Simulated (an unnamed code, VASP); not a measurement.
# Two plane-wave programs on Sn4CO5

```xyz
10
Lattice="3.8364 0.0000 0.0000 0.0000 6.1139 0.0000 0.0000 0.0000 23.2717" Properties=species:S:1:pos:R:3 pbc="T T T"
O     0.0000    2.4072    4.0000
O     1.9182    3.6109    5.4936
O     0.0000    4.8248    6.9798
O     1.9182    6.0618    8.4217
O     3.8364    7.5903   11.5217
Sn    1.9182    1.5056    4.7266
Sn    0.0000    4.5125    4.7670
Sn    1.9182    3.9648    7.7753
Sn    0.0000    0.7274    7.6984
C     3.8364    7.5903   12.6717
```

Alike in both runs: task single point; functional PBE; dispersion D3(BJ); k mesh 7 × 5 × 1; occupations gaussian, width 0.1 eV; no spin polarisation.

|  | VASP | unnamed code |
| --- | --- | --- |
| version | VASP 6.6.1 | unnamed code |
| potentials or method | VASP PAW PBE potentials, release 64 (O, Sn_d, C) | scalar-relativistic, plane waves, PAW |
| plane-wave cutoff (eV) | 520 | 420 |
| valence electrons in the cell | 90 | 90 |

The unnamed code gave:

```
gap on the k mesh at the Fermi level (eV) : 0.93
least direct gap on the mesh (eV)         : 0.98
rms of the force components (eV/Å)        : 0.510
```

Task: What did VASP give for the same quantities?

Result: gap on the k mesh at the Fermi level (eV): 0.91; least direct gap on the mesh (eV): 0.96; rms of the force components (eV/Å): 0.362.

Noted on VASP's run: the standard files for N, O and F lose accuracy on very short bonds.

Run times:

|  | VASP | unnamed code |
| --- | --- | --- |
| wall time | not given | 60 s |
| run on | 1 core | 2 threads |
| processor | virtual AMD Turin | Arm Neoverse N1 |
| launch command | `mpirun -np 1 vasp_std > vasp.out` | `dft run input.yaml --threads 2 --pin off --max-ram 6144MiB --backend cpu --events-out ev --progress --plain --runs-dir out` |

Each run was timed once on a host shared with other jobs, which can slow it. A run may also have computed things that aren't shown. The unnamed code was a development build. These times show the scale of the cost.
